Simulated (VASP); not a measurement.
# TiCo2 in VASP: notebook

The runs below take TiCo2 through single point, with PBEsol.

Everything below comes from runs of VASP 6.6.1. Logs are shortened: lines on timing, memory, paths and dates and some standing lists are left out, and cuts for length are marked.

### Step 1. The cell of the first run

It takes space group Fd-3m (No. 227, cubic). The conventional cell has a = 6.275 Å, b = 6.275 Å, c = 6.275 Å, α = 90.00°, β = 90.00°, γ = 90.00°. Ti (site symmetry -43m) has 12 Co at 2.60 Å and 4 Ti at 2.72 Å within 3.4 Å. Within 2.9 Å of Co (site symmetry -3m) lie 6 Co at 2.22 Å and 6 Ti at 2.60 Å.

### Step 2. Single point, PBEsol

INCAR reads:

```
SYSTEM = TiCo2
PREC = Accurate
ENCUT = 550
EDIFF = 1E-6
ISMEAR = 0
SIGMA = 0.1
LREAL = .FALSE.
LASPH = .TRUE.
NELM = 300
ALGO = All
ISIF = 2
LWAVE = .FALSE.
LCHARG = .FALSE.
GGA = PS
NBANDS = 39
GGA_COMPAT = .FALSE.
ISEARCH = 1
KPAR = 4
```

KPOINTS reads:

```
regular mesh
0
G
  10 10 10
  0 0 0
```

POSCAR reads:

```
TiCo2
1.0
    0.0000000000      3.1372839140      3.1372839140
    3.1372839140      0.0000000000      3.1372839140
    3.1372839140      3.1372839140      0.0000000000
Ti Co
2 4
Direct
    0.5000000000      0.5000000000      0.5000000000
    0.7500000000      0.7500000000      0.7500000000
    0.1250000000      0.1250000000      0.1250000000
    0.6250000000      0.1250000000      0.1250000000
    0.1250000000      0.1250000000      0.6250000000
    0.1250000000      0.6250000000      0.1250000000
```

Potentials or basis: VASP PAW PBE potentials, release 64 (Ti_sv, Co).

Command:

```bash
cat potpaw_PBE.64/Ti_sv/POTCAR potpaw_PBE.64/Co/POTCAR > POTCAR
mpirun -np 4 vasp_std > vasp.out
```

OUTCAR:

```text
SYSTEM = TiCo2
   PREC = Accurate
   ENCUT = 550
   EDIFF = 1E-6
   ISMEAR = 0
   LREAL = .FALSE.
   LASPH = .TRUE.
   NELM = 300
   ISIF = 2
   GGA = PS

 ion  position               nearest neighbor table
   1  0.500  0.500  0.500-   4 2.60   5 2.60   6 2.60   3 2.60   3 2.60   3 2.60   6 2.60   4 2.60
                             6 2.60   5 2.60   4 2.60   5 2.60   2 2.72   2 2.72   2 2.72   2 2.72
   2  0.750  0.750  0.750-   4 2.60   5 2.60   6 2.60   3 2.60   3 2.60   3 2.60   4 2.60   4 2.60
                             5 2.60   6 2.60   5 2.60   6 2.60   1 2.72   1 2.72   1 2.72   1 2.72
   3  0.125  0.125  0.125-   4 2.22   5 2.22   6 2.22   5 2.22   6 2.22   4 2.22   1 2.60   2 2.60
                             1 2.60   2 2.60   1 2.60   2 2.60
   4  0.625  0.125  0.125-   3 2.22   5 2.22   6 2.22   3 2.22   5 2.22   6 2.22   1 2.60   2 2.60
                             2 2.60   1 2.60   2 2.60   1 2.60
   5  0.125  0.125  0.625-   3 2.22   3 2.22   4 2.22   6 2.22   6 2.22   4 2.22   1 2.60   2 2.60
                             1 2.60   2 2.60   1 2.60   2 2.60
   6  0.125  0.625  0.125-   3 2.22   5 2.22   3 2.22   4 2.22   5 2.22   4 2.22   1 2.60   2 2.60
                             1 2.60   2 2.60   1 2.60   2 2.60

  LATTYP: Found a face centered cubic cell.
 ALAT       =     6.2745678280

  Lattice vectors:

 A1 = (   0.0000000000,   3.1372839140,   3.1372839140)
 A2 = (   3.1372839140,   0.0000000000,   3.1372839140)
 A3 = (   3.1372839140,   3.1372839140,   0.0000000000)

Analysis of symmetry for initial positions (statically):
=====================================================================
 Subroutine PRICEL returns:
 Original cell was already a primitive cell.

 Routine SETGRP: Setting up the symmetry group for a
 face centered cubic supercell.

 Subroutine GETGRP returns: Found 48 space group operations
 (whereof 24 operations were pure point group operations)
 out of a pool of 48 trial point group operations.

The static configuration has the point symmetry T_d .
 The point group associated with its full space group is O_h .

Analysis of symmetry for dynamics (positions and initial velocities):
=====================================================================
 Subroutine PRICEL returns:
 Original cell was already a primitive cell.

 Routine SETGRP: Setting up the symmetry group for a
 face centered cubic supercell.

 Subroutine GETGRP returns: Found 48 space group operations
 (whereof 24 operations were pure point group operations)
 out of a pool of 48 trial point group operations.

The dynamic configuration has the point symmetry T_d .
 The point group associated with its full space group is O_h .

 Subroutine INISYM returns: Found 48 space group operations
 (whereof 24 operations are pure point group operations),
 and found     1 'primitive' translations

----------------------------------------------------------------------------------------

                                     Primitive cell

  volume of cell :      61.7577

  direct lattice vectors                    reciprocal lattice vectors
     0.000000000  3.137283914  3.137283914    -0.159373526  0.159373526  0.159373526
     3.137283914  0.000000000  3.137283914     0.159373526 -0.159373526  0.159373526
     3.137283914  3.137283914  0.000000000     0.159373526  0.159373526 -0.159373526

  length of vectors
     4.436789460  4.436789460  4.436789460     0.276043045  0.276043045  0.276043045

  position of ions in fractional coordinates (direct lattice)
     0.500000000  0.500000000  0.500000000
     0.750000000  0.750000000  0.750000000
     0.125000000  0.125000000  0.125000000
     0.625000000  0.125000000  0.125000000
     0.125000000  0.125000000  0.625000000
     0.125000000  0.625000000  0.125000000

  ion indices of the primitive-cell ions
   primitive index   ion index
                 1           1
                 2           2
                 3           3
                 4           4
                 5           5
                 6           6

----------------------------------------------------------------------------------------

 KPOINTS: regular mesh

Automatic generation of k-mesh.
 Grid dimensions read from file:
 generate k-points for:   10   10   10

 Generating k-lattice:

  Cartesian coordinates                     Fractional coordinates (reciprocal lattice)
    -0.015937353  0.015937353  0.015937353     0.100000000  0.000000000  0.000000000
     0.015937353 -0.015937353  0.015937353     0.000000000  0.100000000  0.000000000
     0.015937353  0.015937353 -0.015937353     0.000000000  0.000000000  0.100000000

  Length of vectors
     0.027604304  0.027604304  0.027604304

  Shift w.r.t. Gamma in fractional coordinates (k-lattice)
     0.000000000  0.000000000  0.000000000

 Subroutine IBZKPT returns following result:
 ===========================================

 Found     47 irreducible k-points:

 Following reciprocal coordinates:
            Coordinates               Weight
  0.000000  0.000000  0.000000      1.000000
  0.100000  0.000000  0.000000      8.000000
  0.200000  0.000000  0.000000      8.000000
  0.300000  0.000000  0.000000      8.000000
  0.400000  0.000000  0.000000      8.000000
  0.500000  0.000000  0.000000      4.000000
[... 16 lines left out ...]
  0.300000  0.300000  0.000000      6.000000
  0.400000  0.300000  0.000000     24.000000
 [... further k-points ...]
   k-points           NKPTS =     47   k-points in BZ     NKDIM =     47   number of bands    NBANDS=     39
   number of dos      NEDOS =    301   number of ions     NIONS =      6
   total plane-waves  NPLWV =  46656
   dimension x,y,z NGX =    36 NGY =   36 NGZ =   36
   dimension x,y,z NGXF=    72 NGYF=   72 NGZF=   72
   ions per type =               2   4
   NGX,Y,Z   is equivalent  to a cutoff of  13.49, 13.49, 13.49 a.u.
   NGXF,Y,Z  is equivalent  to a cutoff of  26.98, 26.98, 26.98 a.u.
 SYSTEM =  TiCo2
   PREC   = accura    normal or accurate (medium, high low for compatibility)
   ISTART =      0    job   : 0-new  1-cont  2-samecut
   ICHARG =      2    charge: 1-file 2-atom 10-const
   ISPIN  =      1    spin polarized calculation?
   LNONCOLLINEAR =      F non collinear calculations
   LSORBIT =      F    spin-orbit coupling
   LASPH  =      T    aspherical Exc in radial PAW
   ENCUT  =  550.0 eV  40.42 Ry    6.36 a.u.   8.48  8.48  8.48*2*pi/ulx,y,z
   NELM   =    300;   NELMIN=  2; NELMDL= -5     # of ELM steps
   EDIFF  = 0.1E-05   stopping-criterion for ELM
   LREAL  =      F    real-space projection
   EDIFFG = 0.1E-04   stopping-criterion for IOM
   NSW    =      0    number of steps for IOM
   IBRION =     -1    ionic relax: 0-MD 1-quasi-New 2-CG
   NFREE  =      0    steps in history (QN), initial steepest desc. (CG)
   ISIF   =      2    stress and relaxation
   ISYM   =      2    0-nonsym 1-usesym 2-fastsym
   POTIM  = 0.5000    time-step for ionic-motion
   TEBEG  =    0.0;   TEEND  =   0.0 temperature during run
   PSTRESS=    0.0 pullay stress
   NELECT =      60.0000    total number of electrons
   NUPDOWN=      -1.0000    fix difference up-down
   EMIN   =  10.00;   EMAX   =-10.00  energy-range for DOS
   EFERMI =   0.00;   METHOD = LEGACY
   ISMEAR =     0;   SIGMA  =   0.10  broadening in eV -4-tet -1-fermi 0-gaus
   EFERMI_NEDOS =   21; number of points for ismear=-14 and -15
   IALGO  =     58    algorithm
   IMIX   =      4    mixing-type and parameters
     AMIX     =   0.40;   BMIX     =  1.00
     AMIX_MAG =   1.60;   BMIX_MAG =  1.00
  volume/ion in A,a.u.               =      10.29        69.46
  Fermi-wavevector in a.u.,A,eV,Ry     =   1.621417  3.064034 35.769629  2.628994
  Thomas-Fermi vector in A             =   2.715197
   LORBIT       =      0    0 simple, 1 ext, 2 COOP (PROOUT), +10 PAW based schemes
   GGA     = PS    functional components
   LHFCALC =     F    Hartree Fock is set to
   AEXX    =    0.0000 exact exchange contribution
   IVDW    =     0    specifies the selected vdW correction
   LEPSILON=     F    determine dielectric tensor
   LRPA    =     F    only Hartree local field effects (RPA)
 non-spin polarized calculation
 Gauss-broadening in eV      SIGMA  =   0.10
  energy-cutoff  :      550.00
  volume of cell :       61.76
 maximum number of plane-waves:      1835
 NGX is ok and might be reduce to    36
   NGX = 17   NGY = 17   NGZ = 17

 number of electron      59.9999974 magnetization

 Free energy of the ion-electron system (eV)
  ---------------------------------------------------
  ext. energy  EPLUGINS =         0.00000000
  ---------------------------------------------------
  free energy    TOTEN  =       -48.84374245 eV

  energy without entropy =      -48.80866729  energy(sigma->0) =      -48.82620487

 E-fermi :  12.5914     XC(G=0): -14.0806

 val. band max:       12.5807695992   @ k =   0.5000   0.4000   0.0000
 cond. band min:      12.5981082088   @ k =   0.4000   0.3000   0.0000
 fundamental gap:      0.0173386096
 Fermi energy:        12.5913999716

 k-point     1 :       0.0000    0.0000    0.0000
  band No.  band energies     occupation
      1     -44.0234      2.00000
      2     -43.8393      2.00000
      3     -20.5156      2.00000
      4     -20.5156      2.00000
      5     -20.5156      2.00000
      6     -20.1679      2.00000
[... 31 lines left out ...]
     38      14.2827      0.00000
     39      15.7727      0.00000

 k-point     2 :       0.1000    0.0000    0.0000
  band No.  band energies     occupation
      1     -44.0200      2.00000
      2     -43.8427      2.00000
      3     -20.5193      2.00000
      4     -20.5193      2.00000
      5     -20.5144      2.00000
      6     -20.1705      2.00000
[... 913 lines left out ...]
     38      15.2492      0.00000
     39      16.1555      0.00000

 k-point    24 :       0.4000    0.3000    0.0000
  band No.  band energies     occupation
      1     -43.9715      2.00000
      2     -43.8906      2.00000
      3     -20.5820      2.00000
      4     -20.5774      2.00000
      5     -20.4213      2.00000
      6     -20.2705      2.00000
[... 31 lines left out ...]
     38      15.1594      0.00000
     39      15.4735      0.00000

 [... further k-points ...]

------------------------ aborting loop because EDIFF is reached ----------------------------------------

  FORCE on cell =-STRESS in cart. coord.  units (eV):
  Direction    XX          YY          ZZ          XY          YZ          ZX
  --------------------------------------------------------------------------------------
  -------------------------------------------------------------------------------------
  Total       14.8676351     14.8676351     14.8676351     -0.0000000      0.0000000      0.0000000
  in kB      385.7101015    385.7101015    385.7101015     -0.0000000      0.0000000      0.0000000
  external PRESSURE =     385.7101015 kB  Pullay stress =       0.0000000 kB

 VOLUME and BASIS-vectors are now :
 -----------------------------------------------------------------------------
  energy-cutoff  :      550.00
  volume of cell :       61.76
      direct lattice vectors                 reciprocal lattice vectors
     0.000000000  3.137283914  3.137283914    -0.159373526  0.159373526  0.159373526
     3.137283914  0.000000000  3.137283914     0.159373526 -0.159373526  0.159373526
     3.137283914  3.137283914  0.000000000     0.159373526  0.159373526 -0.159373526

 POSITION                                       TOTAL-FORCE (eV/Angst)
 -----------------------------------------------------------------------------------
      3.13728      3.13728      3.13728        -0.000000     -0.000000     -0.000000
      4.70593      4.70593      4.70593         0.000000      0.000000      0.000000
      0.78432      0.78432      0.78432        -0.000000     -0.000000     -0.000000
      0.78432      2.35296      2.35296        -0.000000     -0.000000     -0.000000
      2.35296      2.35296      0.78432        -0.000000     -0.000000     -0.000000
      2.35296      0.78432      2.35296        -0.000000     -0.000000     -0.000000
 -----------------------------------------------------------------------------------
    total drift:                                0.000000      0.000000      0.000000

  FREE ENERGIE OF THE ION-ELECTRON SYSTEM (eV)
  ---------------------------------------------------
  free  energy   TOTEN  =       -48.8437424459 eV

  energy  without entropy=      -48.8086653531  energy(sigma->0) =      -48.82620390
```

Run time: 44 s. Hardware: 4 MPI ranks of Intel Xeon 6975P-C (Granite Rapids), shared host; peak memory 0.36 GiB.

What came out:

```yaml
Free_energy: -48.8437 eV
Pressure: 38.6 GPa
Band_gap_on_the_k_mesh: zero (bands 30 and 31 overlap by 0.90 eV)
```

Caveat: the cell stands under pressure; the PAW data sets were made with another functional, which shifts forces and pressure a little; the run has no spin polarisation.

### Step 3. Single point, PBEsol (biaxial strain in the a-b plane: +2.0 %)

INCAR reads:

```
PREC = Accurate
ENCUT = 550
EDIFF = 1E-6
ISMEAR = 0
SIGMA = 0.1
LREAL = False
LASPH = True
NELM = 300
ALGO = All
ISIF = 2
LWAVE = False
LCHARG = False
GGA = PS
NBANDS = 39
GGA_COMPAT = False
ISEARCH = 1
KPAR = 4
```

KPOINTS reads:

```
regular mesh
0
Gamma
  10 10 10
```

POSCAR reads:

```
TiCo2
1.0
    0.0000000000      3.3418446744      3.3418446744
    3.3418446744      0.0000000000      3.3418446744
    3.2719498838      3.2719498838      0.0698947906
Ti Co
2 4
Direct
    0.4996430266      0.4996430266      0.5010709202
    0.7503569734      0.7503569734      0.7489290798
    0.1250000000      0.1250000000      0.1250000000
    0.6250000000      0.1250000000      0.1250000000
    0.1250000000      0.1250000000      0.6250000000
    0.1250000000      0.6250000000      0.1250000000
```

Potentials or basis: VASP PAW PBE potentials, release 64 (Ti_sv, Co).

Command:

```bash
cat potpaw_PBE.64/Ti_sv/POTCAR potpaw_PBE.64/Co/POTCAR > POTCAR
mpirun -np 4 vasp_std > vasp.out
```

Wall time 7.5 min (4 MPI ranks of AMD EPYC 7R43 (Zen 3), shared host); peak memory 0.69 GiB.

It converged, with:

- Free energy: -49.6612 eV
- Pressure: -6.5 GPa
- Largest force: 0.043 eV/Å
- Band gap on the k mesh: zero (bands 30 and 31 overlap by 0.71 eV)

Forces on the atoms (eV/Å):
```
Ti   0.025  0.025 -0.025
Ti  -0.025 -0.025  0.025
Co   0.000  0.000  0.000
Co   0.000  0.000  0.000
Co   0.000  0.000  0.000
Co   0.000  0.000  0.000
```

Stress tensor (GPa, compression positive):
```
-6.45  2.66 -2.66
 2.66 -6.45 -2.66
-2.66 -2.66 -6.45
```

Levels at points of the mesh, in eV from the Fermi level:
| k point | band 27 | band 28 | band 29 | band 30 | band 31 | band 32 | band 33 | band 34 |
| --- | --- | --- | --- | --- | --- | --- | --- | --- |
| (0.00, 0.00, 0.00) | -0.67 | -0.59 | -0.56 | -0.48 | -0.48 | 0.73 | 0.85 | 0.85 |
| (0.50, 0.00, 0.00) | -0.58 | -0.37 | -0.31 | 0.13 | 0.15 | 0.55 | 0.60 | 0.83 |
| (0.50, 0.50, 0.00) | -0.62 | -0.57 | -0.51 | -0.46 | -0.09 | 0.03 | 0.85 | 0.93 |
| (0.00, 0.00, 0.50) | -0.66 | -0.43 | -0.43 | 0.12 | 0.12 | 0.50 | 0.50 | 0.73 |

Caveat: the cell differs from its parent crystal (biaxial strain in the a-b plane: +2.0 %); the cell stands under tension; the PAW data sets were made with another functional, which shifts forces and pressure a little; the run has no spin polarisation.
